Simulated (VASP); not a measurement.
# TiSi8Mo3 (Cmmm) in VASP: single point with PBE

Aim: the single point of TiSi8Mo3 with PBE.

Everything below comes from runs of VASP 6.6.1. Logs are shortened: lines on timing, memory, paths and dates and some standing lists are left out, and cuts for length are marked.

## (1) The cell of the first run

It takes space group Cmmm (No. 65, orthorhombic). The conventional cell has a = 4.567 Å, b = 7.928 Å, c = 9.100 Å, α = 90.00°, β = 90.00°, γ = 90.00°. Ti (site symmetry mmm) has 10 Si at 2.62 to 2.64 Å and 4 Mo at 3.23 Å within 3.5 Å. Si (site symmetry m2m) has 9 Si at 2.63 to 3.22 Å and 3 Ti at 2.63 to 2.64 Å and 2 Mo at 2.64 Å within 3.5 Å. Si (site symmetry m) has 9 Si at 2.62 to 3.23 Å and 1 Ti at 2.62 Å and 4 Mo at 2.63 to 2.65 Å within 3.5 Å. Within 3.5 Å of Si (site symmetry m2m) lie 5 Mo at 2.62 to 2.65 Å and 9 Si at 2.63 to 3.23 Å. Within 3.5 Å of Mo (site symmetry mm2) lie 10 Si at 2.62 to 2.65 Å and 2 Mo at 3.22 Å and 2 Ti at 3.23 Å. Mo (site symmetry mmm) has 10 Si at 2.63 to 2.65 Å and 4 Mo at 3.22 Å within 3.5 Å.

## (2) Single point, PBE

Contents of INCAR:

```
SYSTEM = TiSi8Mo3
PREC     = Accurate       ! precision mode
ENCUT    = 520            ! plane-wave cutoff, eV
EDIFF    = 1E-7           ! SCF threshold, eV
ISMEAR   = 0              ! smearing method
SIGMA    = 0.1            ! smearing width, eV
LREAL    = .FALSE.        ! projectors in reciprocal space
LASPH    = .TRUE.         ! aspherical terms in the spheres
NELM     = 80             ! most SCF steps
ALGO     = Normal         ! electronic algorithm
ISIF     = 2              ! what is computed and relaxed
LWAVE    = .FALSE.        ! write WAVECAR
LCHARG   = .FALSE.        ! write CHGCAR
GGA      = PE             ! functional
NBANDS   = 55             ! bands
```

Contents of KPOINTS:

```
Automatic mesh
0
G
  10 10 4
  0 0 0
```

Contents of POSCAR:

```
TiSi8Mo3
1.0
    2.2833278000     -3.9642367000      0.0000000000
    2.2833278000      3.9642367000      0.0000000000
    0.0000000000      0.0000000000      9.1000944000
Ti Si Mo
1 8 3
Direct
    0.0000000000      0.0000000000      0.0000000000
    0.6676630000      0.3323370000      0.0000000000
    0.1652650000      0.8347350000      0.7503720000
    0.6661590000      0.3338410000      0.5000000000
    0.1652650000      0.8347350000      0.2496280000
    0.3323370000      0.6676630000      0.0000000000
    0.8347350000      0.1652650000      0.7503720000
    0.3338410000      0.6661590000      0.5000000000
    0.8347350000      0.1652650000      0.2496280000
    0.5000000000      0.5000000000      0.7494060000
    0.0000000000      0.0000000000      0.5000000000
    0.5000000000      0.5000000000      0.2505940000
```

Potentials or basis: VASP PAW PBE potentials, release 64 (Ti_sv, Si, Mo_sv).

On the command line:

```bash
$ cat potpaw_PBE.64/Ti_sv/POTCAR potpaw_PBE.64/Si/POTCAR potpaw_PBE.64/Mo_sv/POTCAR > POTCAR
$ mpirun -np 1 vasp_std > vasp.out
```

OUTCAR:

```text
SYSTEM = TiSi8Mo3
   PREC = Accurate
   ENCUT = 520
   EDIFF = 1E-7
   ISMEAR = 0
   LREAL = .FALSE.
   LASPH = .TRUE.
   NELM = 80
   ISIF = 2
   GGA = PE

 ion  position               nearest neighbor table
   1  0.000  0.000  0.000-   3 2.62   5 2.62   7 2.62   9 2.62   2 2.63   6 2.63   2 2.64   6 2.64
                             2 2.64   6 2.64
   2  0.668  0.332  0.000-   7 2.63   9 2.63   6 2.63   6 2.63   1 2.63  12 2.64  10 2.64   1 2.64
                             1 2.64   6 2.66
   3  0.165  0.835  0.750-   7 2.62   1 2.62  11 2.63   6 2.63  10 2.63  10 2.63   8 2.64   7 2.65
                             7 2.65  10 2.65
   4  0.666  0.334  0.500-  10 2.62  12 2.62   8 2.63  11 2.64  11 2.64   9 2.64   7 2.64   8 2.64
                             8 2.64  11 2.65
   5  0.165  0.835  0.250-   9 2.62   1 2.62  11 2.63   6 2.63  12 2.63  12 2.63   8 2.64   9 2.65
                             9 2.65  12 2.65
   6  0.332  0.668  0.000-   3 2.63   5 2.63   2 2.63   2 2.63   1 2.63  12 2.64  10 2.64   1 2.64
                             1 2.64   2 2.66
   7  0.835  0.165  0.750-   3 2.62   1 2.62  11 2.63   2 2.63  10 2.63  10 2.63   4 2.64   3 2.65
                             3 2.65  10 2.65
   8  0.334  0.666  0.500-  10 2.62  12 2.62   4 2.63  11 2.64  11 2.64   5 2.64   3 2.64   4 2.64
                             4 2.64  11 2.65
   9  0.835  0.165  0.250-   5 2.62   1 2.62  11 2.63   2 2.63  12 2.63  12 2.63   4 2.64   5 2.65
                             5 2.65  12 2.65
  10  0.500  0.500  0.749-   4 2.62   8 2.62   3 2.63   7 2.63   3 2.63   7 2.63   6 2.64   2 2.64
                             7 2.65   3 2.65  11 3.22  11 3.22
  11  0.000  0.000  0.500-   3 2.63   5 2.63   7 2.63   9 2.63   4 2.64   8 2.64   4 2.64   8 2.64
                             8 2.65   4 2.65  10 3.22  12 3.22  10 3.22  12 3.22
  12  0.500  0.500  0.251-   4 2.62   8 2.62   5 2.63   9 2.63   5 2.63   9 2.63   6 2.64   2 2.64
                             5 2.65   9 2.65  11 3.22  11 3.22

  LATTYP: Found a base centered orthorhombic cell.
 ALAT       =     4.5666556000
 B/A-ratio  =     1.7361662657
 C/A-ratio  =     1.9927262305

  Lattice vectors:

 A1 = (   2.2833278000,  -3.9642367000,   0.0000000000)
 A2 = (   2.2833278000,   3.9642367000,   0.0000000000)
 A3 = (   0.0000000000,   0.0000000000,   9.1000944000)

Analysis of symmetry for initial positions (statically):
=====================================================================
 Subroutine PRICEL returns:
 Original cell was already a primitive cell.

 Routine SETGRP: Setting up the symmetry group for a
 base centered orthorhombic supercell.

[... 153 lines left out ...]
   ISMEAR =     0;   SIGMA  =   0.10  broadening in eV -4-tet -1-fermi 0-gaus
   EFERMI_NEDOS =   21; number of points for ismear=-14 and -15
   IALGO  =     38    algorithm
   IMIX   =      4    mixing-type and parameters
     AMIX     =   0.40;   BMIX     =  1.00
     AMIX_MAG =   1.60;   BMIX_MAG =  1.00
  volume/ion in A,a.u.               =      13.73        92.64
  Fermi-wavevector in a.u.,A,eV,Ry     =   1.318175  2.490990 23.641284  1.737585
  Thomas-Fermi vector in A             =   2.448164
   LORBIT       =      0    0 simple, 1 ext, 2 COOP (PROOUT), +10 PAW based schemes
   GGA     = PE    functional components
   LHFCALC =     F    Hartree Fock is set to
   AEXX    =    0.0000 exact exchange contribution
   IVDW    =     0    specifies the selected vdW correction
   LEPSILON=     F    determine dielectric tensor
   LRPA    =     F    only Hartree local field effects (RPA)
 non-spin polarized calculation
 Gauss-broadening in eV      SIGMA  =   0.10
  energy-cutoff  :      520.00
  volume of cell :      164.74
 maximum number of plane-waves:      4478
 NGX is ok and might be reduce to    36
   NGX = 17   NGY = 17   NGZ = 33

 number of electron      85.9999983 magnetization

 Free energy of the ion-electron system (eV)
  ---------------------------------------------------
  ext. energy  EPLUGINS =         0.00000000
  ---------------------------------------------------
  free energy    TOTEN  =       -89.68105302 eV

  energy without entropy =      -89.66186568  energy(sigma->0) =      -89.67145935

 E-fermi :  11.3670     XC(G=0): -12.1976

 val. band max:       11.3657283448   @ k =   0.4000   0.4000   0.0000
 cond. band min:      11.3718457403   @ k =   0.5000   0.2000   0.2500
 fundamental gap:      0.0061173955
 Fermi energy:        11.3670248365

 k-point     1 :       0.0000    0.0000    0.0000
  band No.  band energies     occupation
      1     -49.2664      2.00000
      2     -49.2530      2.00000
      3     -49.2429      2.00000
      4     -44.7772      2.00000
      5     -23.4989      2.00000
      6     -23.4886      2.00000
[... 1381 lines left out ...]
     54      14.8267      0.00000
     55      14.9497      0.00000

 [... further k-points ...]

------------------------ aborting loop because EDIFF is reached ----------------------------------------

  FORCE on cell =-STRESS in cart. coord.  units (eV):
  Direction    XX          YY          ZZ          XY          YZ          ZX
  --------------------------------------------------------------------------------------
  -------------------------------------------------------------------------------------
  Total        0.1006864      0.0780496      0.1038576      0.0000000      0.0000000      0.0000000
  in kB        0.9792137      0.7590623      1.0100550      0.0000000      0.0000000      0.0000000
  external PRESSURE =       0.9161103 kB  Pullay stress =       0.0000000 kB

 VOLUME and BASIS-vectors are now :
 -----------------------------------------------------------------------------
  energy-cutoff  :      520.00
  volume of cell :      164.74
      direct lattice vectors                 reciprocal lattice vectors
     2.283327800 -3.964236700  0.000000000     0.218978633 -0.126127686  0.000000000
     2.283327800  3.964236700  0.000000000     0.218978633  0.126127686  0.000000000
     0.000000000  0.000000000  9.100094400     0.000000000  0.000000000  0.109888970

 POSITION                                       TOTAL-FORCE (eV/Angst)
 -----------------------------------------------------------------------------------
      0.00000      0.00000      0.00000         0.000000     -0.000000      0.000000
      2.28333     -1.32931      0.00000         0.000000     -0.000702      0.000000
      2.28333      2.65394      6.82846         0.000000     -0.002799      0.002959
      2.28333     -1.31739      4.55005         0.000000     -0.005473      0.000000
      2.28333      2.65394      2.27164         0.000000     -0.002799     -0.002959
      2.28333      1.32931      0.00000         0.000000      0.000702     -0.000000
      2.28333     -2.65394      6.82846         0.000000      0.002799      0.002959
      2.28333      1.31739      4.55005         0.000000      0.005473      0.000000
      2.28333     -2.65394      2.27164         0.000000      0.002799     -0.002959
      2.28333      0.00000      6.81967        -0.000000     -0.000000      0.003141
      0.00000      0.00000      4.55005         0.000000     -0.000000      0.000000
      2.28333      0.00000      2.28043         0.000000     -0.000000     -0.003141
 -----------------------------------------------------------------------------------
    total drift:                                0.000000      0.000000     -0.000000

  FREE ENERGIE OF THE ION-ELECTRON SYSTEM (eV)
  ---------------------------------------------------
  free  energy   TOTEN  =       -89.6810530244 eV

  energy  without entropy=      -89.6618656837  energy(sigma->0) =      -89.67145935
```

OSZICAR:

```text
N       E                     dE             d eps       ncg     rms          rms(c)
DAV:   1     0.811795382484E+03    0.81180E+03   -0.44257E+04 10726   0.154E+03
DAV:   2    -0.240892221783E+02   -0.83588E+03   -0.80927E+03 10492   0.427E+02
DAV:   3    -0.917596977361E+02   -0.67670E+02   -0.65049E+02 14216   0.108E+02
DAV:   4    -0.944856186367E+02   -0.27259E+01   -0.26968E+01 13628   0.196E+01
DAV:   5    -0.945598254546E+02   -0.74207E-01   -0.74071E-01 13551   0.363E+00    0.377E+01
DAV:   6    -0.904854741527E+02    0.40744E+01   -0.40344E+01 14168   0.279E+01    0.864E+00
DAV:   7    -0.900013617560E+02    0.48411E+00   -0.10207E+01 12908   0.144E+01    0.797E+00
DAV:   8    -0.898818460164E+02    0.11952E+00   -0.27667E+00 14265   0.761E+00    0.450E+00
DAV:   9    -0.896819512538E+02    0.19989E+00   -0.12138E+00 13867   0.500E+00    0.903E-01
DAV:  10    -0.896819600350E+02   -0.87813E-05   -0.64047E-02 12703   0.125E+00    0.700E-01
DAV:  11    -0.896811823744E+02    0.77766E-03   -0.10397E-02 13300   0.605E-01    0.443E-01
DAV:  12    -0.896812277206E+02   -0.45346E-04   -0.37803E-03 12814   0.365E-01    0.217E-01
DAV:  13    -0.896810572987E+02    0.17042E-03   -0.83260E-04 12264   0.139E-01    0.389E-02
DAV:  14    -0.896810537669E+02    0.35318E-05   -0.78265E-05 14109   0.415E-02    0.205E-02
DAV:  15    -0.896810540449E+02   -0.27804E-06   -0.74675E-06 12814   0.119E-02    0.611E-03
DAV:  16    -0.896810529501E+02    0.10948E-05   -0.79307E-07 12301   0.415E-03    0.278E-03
DAV:  17    -0.896810530244E+02   -0.74275E-07   -0.15123E-07  8453   0.211E-03
   1 F= -.89681053E+02 E0= -.89671459E+02  d E =-.191873E-01
```

It took 16 min on 1 thread of Intel Xeon Platinum 8259CL at 2.50GHz (Skylake/Cascade Lake), shared host; peak memory 0.76 GiB.

Results:

* Free energy: -89.6811 eV
* Pressure: 0.1 GPa
* Largest force: 0.005 eV/Å
* Band gap on the k mesh: zero (bands 43 and 44 overlap by 0.78 eV)

Forces in eV/Å, atoms in the order of the input:
```
Ti   0.000  0.000  0.000
Si   0.000 -0.001  0.000
Si   0.000 -0.003  0.003
Si   0.000 -0.005  0.000
Si   0.000 -0.003 -0.003
Si   0.000  0.001  0.000
Si   0.000  0.003  0.003
Si   0.000  0.005  0.000
Si   0.000  0.003 -0.003
Mo   0.000  0.000  0.003
Mo   0.000  0.000  0.000
Mo   0.000  0.000 -0.003
```
